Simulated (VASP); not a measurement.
# Bi2Te3 (R-3m) in VASP: a series of runs, part 2 of 2

VASP 6.6.1. The steps go on from the part before.

### 3 Single point, PBEsol+D4

This run uses another cell than the first one, of 35.23 Å³/atom.

Input file INCAR:

```
PREC = Accurate
ENCUT = 520
EDIFF = 1E-7
ISMEAR = -1
SIGMA = 0.05
LREAL = False
LASPH = True
NELM = 80
ALGO = Normal
ISIF = 2
LWAVE = False
LCHARG = True
GGA = PS
IVDW = 13
LELF = True
LVHAR = True
NBANDS = 32
```

Input file KPOINTS:

```
regular mesh
0
Gamma
  7 7 7
```

Input file POSCAR:

```
Bi2Te3
1.0
    2.2218585726      1.2827906449     10.2994407795
   -2.2218585726      1.2827906449     10.2994407795
    0.0000000000     -2.5655812900     10.2994407795
Bi Te
2 3
Direct
    0.6000000000      0.6000000000      0.6000000000
    0.4000000000      0.4000000000      0.4000000000
    0.7905000000      0.7905000000      0.7905000000
    0.2095000000      0.2095000000      0.2095000000
    0.0000000000      0.0000000000      0.0000000000
```

Potentials or basis: VASP PAW PBE potentials, release 64 (Bi_d, Te).

Run with:

```bash
cat potpaw_PBE.64/Bi_d/POTCAR potpaw_PBE.64/Te/POTCAR > POTCAR
mpirun -np 1 vasp_std > vasp.out
```

OUTCAR:

```text
PREC = Accurate
   ENCUT = 520
   EDIFF = 1E-7
   ISMEAR = -1
   LREAL = False
   LASPH = True
   NELM = 80
   ISIF = 2
   GGA = PS
   IVDW = 13

 ion  position               nearest neighbor table
   1  0.600  0.600  0.600-   4 3.11   4 3.11   4 3.11   5 3.29   5 3.29   5 3.29
   2  0.400  0.400  0.400-   3 3.11   3 3.11   3 3.11   5 3.29   5 3.29   5 3.29
   3  0.791  0.791  0.791-   2 3.11   2 3.11   2 3.11
   4  0.209  0.209  0.209-   1 3.11   1 3.11   1 3.11
   5  0.000  0.000  0.000-   1 3.29   2 3.29   1 3.29   1 3.29   2 3.29   2 3.29

  LATTYP: Found a trigonal (rhomboedric) cell.
 ALAT       =    10.6141739069
 COS(alpha) =     0.9123624111

  Lattice vectors:

 A1 = (   2.2218585726,   1.2827906449,  10.2994407795)
 A2 = (  -2.2218585726,   1.2827906449,  10.2994407795)
 A3 = (   0.0000000000,  -2.5655812900,  10.2994407795)

Analysis of symmetry for initial positions (statically):
=====================================================================
 Subroutine PRICEL returns:
 Original cell was already a primitive cell.

 Routine SETGRP: Setting up the symmetry group for a
 trigonal (rhombohedral) supercell.

 Subroutine GETGRP returns: Found 12 space group operations
[... 174 lines left out ...]
 fundamental gap:      0.2493812507
 Fermi energy:         5.6761876849

 k-point     1 :       0.0000    0.0000    0.0000
  band No.  band energies     occupation
      1     -17.4971      2.00000
      2     -17.4971      2.00000
      3     -17.4959      2.00000
      4     -17.4959      2.00000
      5     -17.4909      2.00000
      6     -17.4897      2.00000
[... 829 lines left out ...]
     31      10.0405      0.00000
     32      10.0817      0.00000

 [... further k-points ...]

------------------------ aborting loop because EDIFF is reached ----------------------------------------

  DFT-D4 for vdW energy calculation

  Edisp (eV):   -1.36384

  FORCE on cell =-STRESS in cart. coord.  units (eV):
  Direction    XX          YY          ZZ          XY          YZ          ZX
  --------------------------------------------------------------------------------------
  -------------------------------------------------------------------------------------
  Total      -3.75418    -3.75418    -4.20782     0.00000     0.00000     0.00000
  in kB     -34.14985   -34.14985   -38.27638     0.00000     0.00000     0.00000
  external pressure =      -35.53 kB  Pullay stress =        0.00 kB

 VOLUME and BASIS-vectors are now :
 -----------------------------------------------------------------------------
  energy-cutoff  :      520.00
  volume of cell :      176.13
      direct lattice vectors                 reciprocal lattice vectors
     2.221858573  1.282790645 10.299440779     0.225036826  0.129925072  0.032364217
    -2.221858573  1.282790645 10.299440779    -0.225036826  0.129925072  0.032364217
     0.000000000 -2.565581290 10.299440779     0.000000000 -0.259850144  0.032364217

 POSITION                                       TOTAL-FORCE (eV/Angst)
 -----------------------------------------------------------------------------------
      0.00000     -0.00000     18.53899         0.000000      0.000000     -0.131183
      0.00000     -0.00000     12.35933         0.000000     -0.000000      0.131183
      0.00000     -0.00000     24.42512         0.000000      0.000000     -0.330671
      0.00000     -0.00000      6.47320         0.000000     -0.000000      0.330671
      0.00000      0.00000      0.00000         0.000000      0.000000      0.000000
 -----------------------------------------------------------------------------------
    total drift:                               -0.000000     -0.000000     -0.000000

  FREE ENERGIE OF THE ION-ELECTRON SYSTEM (eV)
  ---------------------------------------------------
  free  energy   TOTEN  =       -21.5935380105 eV

  energy  without entropy=      -21.5933124742  energy(sigma->0) =      -21.59342524
```

OSZICAR:

```text
N       E                     dE             d eps       ncg     rms          rms(c)
DAV:   1     0.426472316690E+03    0.42647E+03   -0.21466E+04  2816   0.143E+03
DAV:   2     0.255903491726E+02   -0.40088E+03   -0.38569E+03  2904   0.371E+02
DAV:   3    -0.185941067410E+02   -0.44184E+02   -0.42078E+02  3608   0.136E+02
DAV:   4    -0.204473207144E+02   -0.18532E+01   -0.18461E+01  3152   0.296E+01
DAV:   5    -0.205320184310E+02   -0.84698E-01   -0.84688E-01  4192   0.632E+00    0.722E+00
DAV:   6    -0.202291653681E+02    0.30285E+00   -0.36791E-01  3776   0.487E+00    0.528E+00
DAV:   7    -0.202299819456E+02   -0.81658E-03   -0.19597E-01  3576   0.195E+00    0.125E+00
DAV:   8    -0.202299317690E+02    0.50177E-04   -0.26383E-02  3152   0.904E-01    0.515E-01
DAV:   9    -0.202295678015E+02    0.36397E-03   -0.22031E-03  3520   0.346E-01    0.292E-01
DAV:  10    -0.202296933813E+02   -0.12558E-03   -0.77927E-04  3096   0.149E-01    0.505E-02
DAV:  11    -0.202296997781E+02   -0.63968E-05   -0.38873E-05  3360   0.391E-02    0.263E-02
DAV:  12    -0.202297019844E+02   -0.22063E-05   -0.14309E-05  3880   0.187E-02    0.153E-02
DAV:  13    -0.202297019996E+02   -0.15133E-07   -0.14844E-06  2952   0.803E-03    0.189E-03
DAV:  14    -0.202297019222E+02    0.77361E-07   -0.32695E-07  3000   0.326E-03
   1 F= -.21593538E+02 E0= -.21593425E+02  d E =-.225536E-03
```

stdout:

```text
POSCAR found type information on POSCAR BiTe
 POSCAR found :  2 types and       5 ions
 scaLAPACK will be used
 -----------------------------------------------------------------------------
|                                                                             |
|                                                                             |
|     You enforced a specific xc type in the INCAR file but a different       |
|     I HOPE YOU KNOW WHAT YOU ARE DOING!                                     |
|                                                                             |
 -----------------------------------------------------------------------------

 LDA part: xc-table for (Slater+PW92), standard interpolation
 POSCAR, INCAR and KPOINTS ok, starting setup
 FFT: planning ... GRIDC
 FFT: planning ... GRID_SOFT
 FFT: planning ... GRID
 WAVECAR not read
 entering main loop
```

Wall time 12 min (1 thread of Intel Xeon 6975P-C (Granite Rapids), shared host); peak memory 1 GiB.

What came out:

```
Free energy                : -21.5935 eV
Pressure                   : -3.6 GPa
Largest force              : 0.331 eV/Å
Band gap on the k mesh     : 0.25 eV
Dispersion energy per atom : -0.273 eV
```

Forces in eV/Å, atoms in the order of the input:
```
Bi   0.000  0.000 -0.131
Bi   0.000  0.000  0.131
Te   0.000  0.000 -0.331
Te   0.000  0.000  0.331
Te   0.000  0.000  0.000
```

Caveat: the cell stands under tension; the PAW data sets were made with another functional, which shifts forces and pressure a little; spin-orbit coupling is left out, which moves the levels of the heavy elements. A k mesh can miss the band edges.

### 4 Single point, BLYP+D4

This run uses another cell than the first one, of 35.23 Å³/atom.

Input file INCAR:

```
SYSTEM = Bi2Te3
PREC = Accurate
ENCUT = 520
EDIFF = 1E-7
ISMEAR = -1
SIGMA = 0.05
LREAL = .False.
LASPH = .True.
NELM = 80
ALGO = Normal
ISIF = 2
LWAVE = .False.
LCHARG = .False.
GGA = B5
ALDAX = 1.0
AGGAX = 1.0
AGGAC = 1.0
ALDAC = 0.0
IVDW = 13
VDW_S6 = 1.0
VDW_S8 = 2.34076671
VDW_A1 = 0.44488865
VDW_A2 = 4.0933009
NBANDS = 32
```

Input file KPOINTS:

```
Automatic mesh
0
Gamma
  7 7 7
  0 0 0
```

POSCAR is that of step 3.

Potentials or basis: VASP PAW PBE potentials, release 64 (Bi_d, Te).

Run with:

```bash
cat potpaw_PBE.64/Bi_d/POTCAR potpaw_PBE.64/Te/POTCAR > POTCAR
mpirun -np 1 vasp_std > vasp.out
```

OUTCAR:

```text
SYSTEM = Bi2Te3
   PREC = Accurate
   ENCUT = 520
   EDIFF = 1E-7
   ISMEAR = -1
   LREAL = .False.
   LASPH = .True.
   NELM = 80
   ISIF = 2
   GGA = B5
   IVDW = 13

 ion  position               nearest neighbor table
   1  0.600  0.600  0.600-   4 3.11   4 3.11   4 3.11   5 3.29   5 3.29   5 3.29
   2  0.400  0.400  0.400-   3 3.11   3 3.11   3 3.11   5 3.29   5 3.29   5 3.29
   3  0.791  0.791  0.791-   2 3.11   2 3.11   2 3.11
   4  0.209  0.209  0.209-   1 3.11   1 3.11   1 3.11
   5  0.000  0.000  0.000-   1 3.29   2 3.29   1 3.29   1 3.29   2 3.29   2 3.29

  LATTYP: Found a trigonal (rhomboedric) cell.
 ALAT       =    10.6141739069
 COS(alpha) =     0.9123624111

  Lattice vectors:

 A1 = (   2.2218585726,   1.2827906449,  10.2994407795)
 A2 = (  -2.2218585726,   1.2827906449,  10.2994407795)
 A3 = (   0.0000000000,  -2.5655812900,  10.2994407795)

Analysis of symmetry for initial positions (statically):
=====================================================================
 Subroutine PRICEL returns:
 Original cell was already a primitive cell.

 Routine SETGRP: Setting up the symmetry group for a
 trigonal (rhombohedral) supercell.

 Subroutine GETGRP returns: Found 12 space group operations
 (whereof 12 operations were pure point group operations)
 out of a pool of 12 trial point group operations.

The static configuration has the point symmetry D_3d.

Analysis of symmetry for dynamics (positions and initial velocities):
=====================================================================
 Subroutine PRICEL returns:
 Original cell was already a primitive cell.

 Routine SETGRP: Setting up the symmetry group for a
 trigonal (rhombohedral) supercell.

 Subroutine GETGRP returns: Found 12 space group operations
 (whereof 12 operations were pure point group operations)
 out of a pool of 12 trial point group operations.

[... 123 lines left out ...]
   IALGO  =     38    algorithm
   IMIX   =      4    mixing-type and parameters
     AMIX     =   0.40;   BMIX     =  1.00
     AMIX_MAG =   1.60;   BMIX_MAG =  1.00
  volume/ion in A,a.u.               =      35.23       237.72
  Fermi-wavevector in a.u.,A,eV,Ry     =   1.061393  2.005742 15.327712  1.126555
  Thomas-Fermi vector in A             =   2.196807
   LORBIT       =      0    0 simple, 1 ext, 2 COOP (PROOUT), +10 PAW based schemes
   GGA     = B5    functional components
   LHFCALC =     F    Hartree Fock is set to
   AEXX    =    0.0000 exact exchange contribution
   IVDW    =    13    specifies the selected vdW correction
   LEPSILON=     F    determine dielectric tensor
   LRPA    =     F    only Hartree local field effects (RPA)
 non-spin polarized calculation
  energy-cutoff  :      520.00
  volume of cell :      176.13
 maximum number of plane-waves:      4763
   NGX = 39   NGY = 39   NGZ = 39

 number of electron      47.9999995 magnetization

 Free energy of the ion-electron system (eV)
  ---------------------------------------------------
  ext. energy  EPLUGINS =         0.00000000
  ---------------------------------------------------
  free energy    TOTEN  =       -15.18612463 eV

  energy without entropy =      -15.18599436  energy(sigma->0) =      -15.18605949

 E-fermi :   6.3428     XC(G=0):  -8.5450

 val. band max:        6.1765849733   @ k =   0.0000   0.0000   0.0000
 cond. band min:       6.5053914063   @ k =   0.0000   0.0000   0.0000
 fundamental gap:      0.3288064330
 Fermi energy:         6.3427842668

 k-point     1 :       0.0000    0.0000    0.0000
  band No.  band energies     occupation
      1     -16.9444      2.00000
      2     -16.9444      2.00000
      3     -16.9432      2.00000
      4     -16.9432      2.00000
      5     -16.9328      2.00000
      6     -16.9317      2.00000
[... 829 lines left out ...]
     31      10.9785      0.00000
     32      11.0123      0.00000

 [... further k-points ...]

------------------------ aborting loop because EDIFF is reached ----------------------------------------

  DFT-D4 for vdW energy calculation

  Edisp (eV):   -4.43634

  FORCE on cell =-STRESS in cart. coord.  units (eV):
  Direction    XX          YY          ZZ          XY          YZ          ZX
  --------------------------------------------------------------------------------------
  -------------------------------------------------------------------------------------
  Total      -0.64307    -0.64307    -1.15517     0.00000     0.00000     0.00000
  in kB      -5.84966    -5.84966   -10.50803     0.00000     0.00000     0.00000
  external pressure =       -7.40 kB  Pullay stress =        0.00 kB

 VOLUME and BASIS-vectors are now :
 -----------------------------------------------------------------------------
  energy-cutoff  :      520.00
  volume of cell :      176.13
      direct lattice vectors                 reciprocal lattice vectors
     2.221858573  1.282790645 10.299440779     0.225036826  0.129925072  0.032364217
    -2.221858573  1.282790645 10.299440779    -0.225036826  0.129925072  0.032364217
     0.000000000 -2.565581290 10.299440779     0.000000000 -0.259850144  0.032364217

 POSITION                                       TOTAL-FORCE (eV/Angst)
 -----------------------------------------------------------------------------------
      0.00000     -0.00000     18.53899         0.000000      0.000000     -0.120428
      0.00000     -0.00000     12.35933         0.000000     -0.000000      0.120428
      0.00000     -0.00000     24.42512         0.000000      0.000000     -0.165554
      0.00000     -0.00000      6.47320         0.000000     -0.000000      0.165554
      0.00000      0.00000      0.00000         0.000000      0.000000     -0.000000
 -----------------------------------------------------------------------------------
    total drift:                               -0.000000     -0.000000     -0.000000

  FREE ENERGIE OF THE ION-ELECTRON SYSTEM (eV)
  ---------------------------------------------------
  free  energy   TOTEN  =       -19.6224651660 eV

  energy  without entropy=      -19.6223348917  energy(sigma->0) =      -19.62240003
```

Run time: 15 min. Hardware: 1 thread of Intel Xeon 6975P-C (Granite Rapids), shared host; peak memory 1 GiB.

What came out:

```yaml
Free_energy: -19.6225 eV
Pressure: -0.7 GPa
Largest_force: 0.166 eV/Å
Band_gap_on_the_k_mesh: 0.33 eV
Dispersion_energy_per_atom: -0.887 eV
```

Forces on the atoms (eV/Å):
```
Bi   0.000  0.000 -0.120
Bi   0.000  0.000  0.120
Te   0.000  0.000 -0.166
Te   0.000  0.000  0.166
Te   0.000  0.000  0.000
```

Caveat: the PAW data sets were made with another functional, which shifts forces and pressure a little; spin-orbit coupling is left out, which moves the levels of the heavy elements.

### 5 The runs side by side

```csv
level,cell,gap on the mesh (eV),pressure (GPa),largest force (eV/Å)
PBE,"a = 10.546 Å, angles 24.2°, 5 atoms",0.29,0.8,0.15
PBEsol+D4,"a = 10.614 Å, angles 24.2°, 5 atoms",0.25,-3.6,0.33
BLYP+D4,"a = 10.614 Å, angles 24.2°, 5 atoms",0.33,-0.7,0.17
```

Alike in all rows: task single point; potentials or basis VASP PAW PBE potentials, release 64 (Bi_d, Te); no spin polarisation; k mesh 7 × 7 × 7; cutoff (eV) 520; smearing fermi-dirac 0.05 eV.

Caveats: spin-orbit coupling is left out, which moves the levels of the heavy elements; the PAW data sets were made with another functional, which shifts forces and pressure a little (at least some runs); the cell stands under tension (at least some runs).

Absolute energies hang on the potentials; compare differences alone.

### 6 Against experiment

Step 2. Against the measured gap of Bi2Te3, 0.17 eV (quoted in “Vacancy and Antisite-Induced Ferromagnetism in Liquid-Phase Exfoliated Bi2Te3”, 2024, arxiv:2412.10539), the calculated 0.29 eV is off by +0.12 eV. Spin-orbit coupling on Bi, Te is left out. The value is that of PBE on a finite k mesh, which can miss the band edges, without temperature or zero-point motion.

Step 4. Measured gap of Bi2Te3: 0.17 eV (quoted in “Vacancy and Antisite-Induced Ferromagnetism in Liquid-Phase Exfoliated Bi2Te3”, 2024, arxiv:2412.10539). This calculation gives 0.33 eV (+0.16 eV). Spin-orbit coupling on Bi, Te is left out. The value is that of BLYP+D4 on a finite k mesh, which can miss the band edges, without temperature or zero-point motion.
